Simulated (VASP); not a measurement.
# AlCo (WC type) (P-6m2) in VASP: single point with PBE

Aim: the single point of AlCo (WC type) with PBE.

Program: VASP 6.6.1. These are calculated values, not measurements. Logs are shortened: lines on timing, memory, paths and dates and some standing lists are left out, and cuts for length are marked.

## Step 1: The cell of the first run

It takes space group P-6m2 (No. 187, hexagonal). Conventional cell: a = 2.730 Å, b = 2.730 Å, c = 3.787 Å, α = 90.00°, β = 90.00°, γ = 120.00°. Co (site symmetry -6m2) has 6 Al at 2.46 Å and 6 Co at 2.73 Å within 3.3 Å. Within 3.3 Å of Al (site symmetry -6m2) lie 6 Co at 2.46 Å and 6 Al at 2.73 Å.

## Step 2: Single point, PBE

The input, INCAR:

```
SYSTEM = AlCo
PREC = Accurate
ENCUT = 690
EDIFF = 1E-6
ISMEAR = -1
SIGMA = 0.1
LREAL = .FALSE.
LASPH = .TRUE.
NELM = 120
ALGO = Normal
ISIF = 2
LWAVE = .FALSE.
LCHARG = .FALSE.
GGA = PE
NBANDS = 17
GGA_COMPAT = .FALSE.
```

The input, KPOINTS:

```
regular mesh
0
G
  15 15 14
  0 0 0
```

The input, POSCAR:

```
AlCo
1.0
    2.7300395762      0.0000000000      0.0000000000
   -1.3650197881      2.3642836263      0.0000000000
    0.0000000000      0.0000000000      3.7871310919
Co Al
1 1
Direct
    0.0000000000      0.0000000000      0.0000000000
    0.3333333333      0.6666666667      0.5000000000
```

Potentials or basis: VASP PAW PBE potentials, release 64 (Co_sv, Al).

Started as:

```sh
cat potpaw_PBE.64/Co_sv/POTCAR potpaw_PBE.64/Al/POTCAR > POTCAR
mpirun -np 1 vasp_std > vasp.out
```

OUTCAR:

```text
SYSTEM = AlCo
   PREC = Accurate
   ENCUT = 690
   EDIFF = 1E-6
   ISMEAR = -1
   LREAL = .FALSE.
   LASPH = .TRUE.
   NELM = 120
   ISIF = 2
   GGA = PE

 ion  position               nearest neighbor table
   1  0.000  0.000  0.000-   2 2.46   2 2.46   2 2.46   2 2.46   2 2.46   2 2.46
   2  0.333  0.667  0.500-   1 2.46   1 2.46   1 2.46   1 2.46   1 2.46   1 2.46

  LATTYP: Found a hexagonal cell.
 ALAT       =     2.7300395762
 C/A-ratio  =     1.3872073962

  Lattice vectors:

 A1 = (   2.7300395762,   0.0000000000,   0.0000000000)
 A2 = (  -1.3650197881,   2.3642836263,   0.0000000000)
 A3 = (   0.0000000000,   0.0000000000,   3.7871310919)

Analysis of symmetry for initial positions (statically):
=====================================================================
 Subroutine PRICEL returns:
 Original cell was already a primitive cell.

 Routine SETGRP: Setting up the symmetry group for a
 hexagonal supercell.

 Subroutine GETGRP returns: Found 12 space group operations
 (whereof 12 operations were pure point group operations)
 out of a pool of 24 trial point group operations.

The static configuration has the point symmetry D_3h.

Analysis of symmetry for dynamics (positions and initial velocities):
=====================================================================
 Subroutine PRICEL returns:
 Original cell was already a primitive cell.

 Routine SETGRP: Setting up the symmetry group for a
 hexagonal supercell.

 Subroutine GETGRP returns: Found 12 space group operations
 (whereof 12 operations were pure point group operations)
 out of a pool of 24 trial point group operations.

The dynamic configuration has the point symmetry D_3h.

 Subroutine INISYM returns: Found 12 space group operations
 (whereof 12 operations are pure point group operations),
 and found     1 'primitive' translations

----------------------------------------------------------------------------------------

                                     Primitive cell

  volume of cell :      24.4444

  direct lattice vectors                    reciprocal lattice vectors
     2.730039576  0.000000000  0.000000000     0.366295056  0.211480549  0.000000000
    -1.365019788  2.364283626  0.000000000     0.000000000  0.422961099  0.000000000
     0.000000000  0.000000000  3.787131092     0.000000000  0.000000000  0.264052122

  length of vectors
     2.730039576  2.730039576  3.787131092     0.422961099  0.422961099  0.264052122

  position of ions in fractional coordinates (direct lattice)
     0.000000000  0.000000000  0.000000000
     0.333333333  0.666666667  0.500000000

  ion indices of the primitive-cell ions
   primitive index   ion index
                 1           1
                 2           2

----------------------------------------------------------------------------------------

 KPOINTS: regular mesh

Automatic generation of k-mesh.
 Grid dimensions read from file:
 generate k-points for:   15   15   14

 Generating k-lattice:

  Cartesian coordinates                     Fractional coordinates (reciprocal lattice)
     0.024419670  0.014098703  0.000000000     0.066666667  0.000000000  0.000000000
     0.000000000  0.028197407  0.000000000     0.000000000  0.066666667  0.000000000
     0.000000000  0.000000000  0.018860866     0.000000000  0.000000000  0.071428571

  Length of vectors
     0.028197407  0.028197407  0.018860866

  Shift w.r.t. Gamma in fractional coordinates (k-lattice)
     0.000000000  0.000000000  0.000000000

 Subroutine IBZKPT returns following result:
 ===========================================

 Found    216 irreducible k-points:

 Following reciprocal coordinates:
            Coordinates               Weight
  0.000000  0.000000  0.000000      1.000000
  0.066667  0.000000  0.000000      6.000000
  0.133333  0.000000  0.000000      6.000000
  0.200000  0.000000  0.000000      6.000000
  0.266667  0.000000  0.000000      6.000000
  0.333333  0.000000  0.000000      6.000000
[... 16 lines left out ...]
  0.333333  0.200000  0.000000     12.000000
  0.400000  0.200000  0.000000      6.000000
 [... further k-points ...]
   k-points           NKPTS =    216   k-points in BZ     NKDIM =    216   number of bands    NBANDS=     17
   number of dos      NEDOS =    301   number of ions     NIONS =      2
   total plane-waves  NPLWV =  18432
   dimension x,y,z NGX =    24 NGY =   24 NGZ =   32
   dimension x,y,z NGXF=    48 NGYF=   48 NGZF=   64
   ions per type =               1   1
   NGX,Y,Z   is equivalent  to a cutoff of  14.61, 14.61, 14.05 a.u.
   NGXF,Y,Z  is equivalent  to a cutoff of  29.23, 29.23, 28.09 a.u.
 SYSTEM =  AlCo
   PREC   = accura    normal or accurate (medium, high low for compatibility)
   ISTART =      0    job   : 0-new  1-cont  2-samecut
   ICHARG =      2    charge: 1-file 2-atom 10-const
   ISPIN  =      1    spin polarized calculation?
   LNONCOLLINEAR =      F non collinear calculations
   LSORBIT =      F    spin-orbit coupling
   LASPH  =      T    aspherical Exc in radial PAW
   ENCUT  =  690.0 eV  50.71 Ry    7.12 a.u.   5.85  5.85  8.11*2*pi/ulx,y,z
   NELM   =    120;   NELMIN=  2; NELMDL= -5     # of ELM steps
   EDIFF  = 0.1E-05   stopping-criterion for ELM
   LREAL  =      F    real-space projection
   EDIFFG = 0.1E-04   stopping-criterion for IOM
   NSW    =      0    number of steps for IOM
   IBRION =     -1    ionic relax: 0-MD 1-quasi-New 2-CG
   NFREE  =      0    steps in history (QN), initial steepest desc. (CG)
   ISIF   =      2    stress and relaxation
   ISYM   =      2    0-nonsym 1-usesym 2-fastsym
   POTIM  = 0.5000    time-step for ionic-motion
   TEBEG  =    0.0;   TEEND  =   0.0 temperature during run
   PSTRESS=    0.0 pullay stress
   NELECT =      20.0000    total number of electrons
   NUPDOWN=      -1.0000    fix difference up-down
   EMIN   =  10.00;   EMAX   =-10.00  energy-range for DOS
   EFERMI =   0.00;   METHOD = LEGACY
   ISMEAR =    -1;   SIGMA  =   0.10  broadening in eV -4-tet -1-fermi 0-gaus
   EFERMI_NEDOS =   21; number of points for ismear=-14 and -15
   IALGO  =     38    algorithm
   IMIX   =      4    mixing-type and parameters
     AMIX     =   0.40;   BMIX     =  1.00
     AMIX_MAG =   1.60;   BMIX_MAG =  1.00
  volume/ion in A,a.u.               =      12.22        82.48
  Fermi-wavevector in a.u.,A,eV,Ry     =   1.531176  2.893504 31.898873  2.344501
  Thomas-Fermi vector in A             =   2.638557
   LORBIT       =      0    0 simple, 1 ext, 2 COOP (PROOUT), +10 PAW based schemes
   GGA     = PE    functional components
   LHFCALC =     F    Hartree Fock is set to
   AEXX    =    0.0000 exact exchange contribution
   IVDW    =     0    specifies the selected vdW correction
   LEPSILON=     F    determine dielectric tensor
   LRPA    =     F    only Hartree local field effects (RPA)
 non-spin polarized calculation
  energy-cutoff  :      690.00
  volume of cell :       24.44
 maximum number of plane-waves:      1020
 NGX is ok and might be reduce to    24

 number of electron      20.0000002 magnetization

 Free energy of the ion-electron system (eV)
  ---------------------------------------------------
  ext. energy  EPLUGINS =         0.00000000
  ---------------------------------------------------
  free energy    TOTEN  =       -11.53024184 eV

  energy without entropy =      -11.46512932  energy(sigma->0) =      -11.49768558

 E-fermi :  10.4508     XC(G=0): -12.2158

 val. band max:       10.4409365355   @ k =   0.2000   0.0000   0.2143
 cond. band min:      10.4656825911   @ k =   0.1333   0.0000   0.1429
 fundamental gap:      0.0247460556
 Fermi energy:        10.4508257353

 k-point     1 :       0.0000    0.0000    0.0000
  band No.  band energies     occupation
      1     -84.1136      2.00000
      2     -47.3972      2.00000
      3     -47.3972      2.00000
      4     -47.3335      2.00000
      5      -0.2559      2.00000
      6       7.2575      2.00000
[... 9 lines left out ...]
     16      25.4307      0.00000
     17      26.8833      0.00000

 k-point     2 :       0.0667    0.0000    0.0000
  band No.  band energies     occupation
      1     -84.1131      2.00000
      2     -47.4011      2.00000
      3     -47.3982      2.00000
      4     -47.3330      2.00000
      5      -0.1363      2.00000
      6       7.3275      2.00000
[... 9 lines left out ...]
     16      26.3504      0.00000
     17      28.1245      0.00000

 k-point     3 :       0.1333    0.0000    0.0000
  band No.  band energies     occupation
      1     -84.1118      2.00000
      2     -47.4125      2.00000
      3     -47.4010      2.00000
      4     -47.3317      2.00000
      5       0.2203      2.00000
      6       7.5192      2.00000
[... 9 lines left out ...]
     16      27.8845      0.00000
     17      27.9696      0.00000

 k-point     4 :       0.2000    0.0000    0.0000
  band No.  band energies     occupation
      1     -84.1099      2.00000
      2     -47.4294      2.00000
      3     -47.4052      2.00000
      4     -47.3296      2.00000
      5       0.8067      2.00000
      6       7.7674      2.00000
[... 9 lines left out ...]
     16      25.8012      0.00000
     17      29.6162      0.00000
[... 343 lines left out ...]
      1     -84.1036      2.00000
      2     -47.4721      2.00000
      3     -47.4322      2.00000
      4     -47.3226      2.00000
      5       3.8842      2.00000
      6       7.8065      2.00000
[... 9 lines left out ...]
     16      23.5529      0.00000
     17      24.0553      0.00000

 k-point    23 :       0.3333    0.2000    0.0000
  band No.  band energies     occupation
      1     -84.1025      2.00000
      2     -47.4774      2.00000
      3     -47.4381      2.00000
      4     -47.3213      2.00000
      5       5.0350      2.00000
      6       7.3820      2.00000
[... 9 lines left out ...]
     16      22.4362      0.00000
     17      23.1042      0.00000

 k-point    24 :       0.4000    0.2000    0.0000
  band No.  band energies     occupation
      1     -84.1022      2.00000
      2     -47.4792      2.00000
      3     -47.4403      2.00000
      4     -47.3209      2.00000
      5       5.8767      2.00000
      6       6.7778      2.00000
[... 9 lines left out ...]
     16      21.5931      0.00000
     17      22.9731      0.00000

 [... further k-points ...]

------------------------ aborting loop because EDIFF is reached ----------------------------------------

  FORCE on cell =-STRESS in cart. coord.  units (eV):
  Direction    XX          YY          ZZ          XY          YZ          ZX
  --------------------------------------------------------------------------------------
  -------------------------------------------------------------------------------------
  Total       -0.0787031     -0.0787031     -0.0803738      0.0000000      0.0000000      0.0000000
  in kB       -5.1584992     -5.1584992     -5.2680049      0.0000000      0.0000000      0.0000000
  external PRESSURE =      -5.1950011 kB  Pullay stress =       0.0000000 kB

 VOLUME and BASIS-vectors are now :
 -----------------------------------------------------------------------------
  energy-cutoff  :      690.00
  volume of cell :       24.44
      direct lattice vectors                 reciprocal lattice vectors
     2.730039576  0.000000000  0.000000000     0.366295056  0.211480549  0.000000000
    -1.365019788  2.364283626  0.000000000     0.000000000  0.422961099  0.000000000
     0.000000000  0.000000000  3.787131092     0.000000000  0.000000000  0.264052122

 POSITION                                       TOTAL-FORCE (eV/Angst)
 -----------------------------------------------------------------------------------
      0.00000      0.00000      0.00000         0.000000      0.000000      0.000000
     -0.00000      1.57619      1.89357        -0.000000      0.000000      0.000000
 -----------------------------------------------------------------------------------
    total drift:                                0.000000     -0.000000      0.000000

  FREE ENERGIE OF THE ION-ELECTRON SYSTEM (eV)
  ---------------------------------------------------
  free  energy   TOTEN  =       -11.5302418376 eV

  energy  without entropy=      -11.4651293225  energy(sigma->0) =      -11.49768558
```

Run time: 2.3 min. Hardware: 1 thread of Intel Xeon Platinum 8259CL at 2.50GHz (Skylake/Cascade Lake), shared host; peak memory 0.25 GiB.

Results:

- Free energy: -11.5302 eV
- Pressure: -0.5 GPa
- Band gap on the k mesh: zero (bands 10 and 11 overlap by 1.66 eV)

Levels at points of the mesh, in eV from the Fermi level:
```csv
k point,band 7,band 8,band 9,band 10,band 11,band 12,band 13,band 14
"(0.00, 0.00, 0.00)",-1.31,-1.31,-1.08,-0.53,-0.53,3.91,13.16,13.16
"(0.00, 0.00, 0.50)",-1.63,-1.29,-1.29,-0.63,-0.63,10.73,14.47,14.47
```

Caveat: the run has no spin polarisation. Spin polarisation is off, so any magnetic state and its effect on volume and gap are missing.

The gap in the log of VASP goes by the Fermi energy; the results here count the filled bands.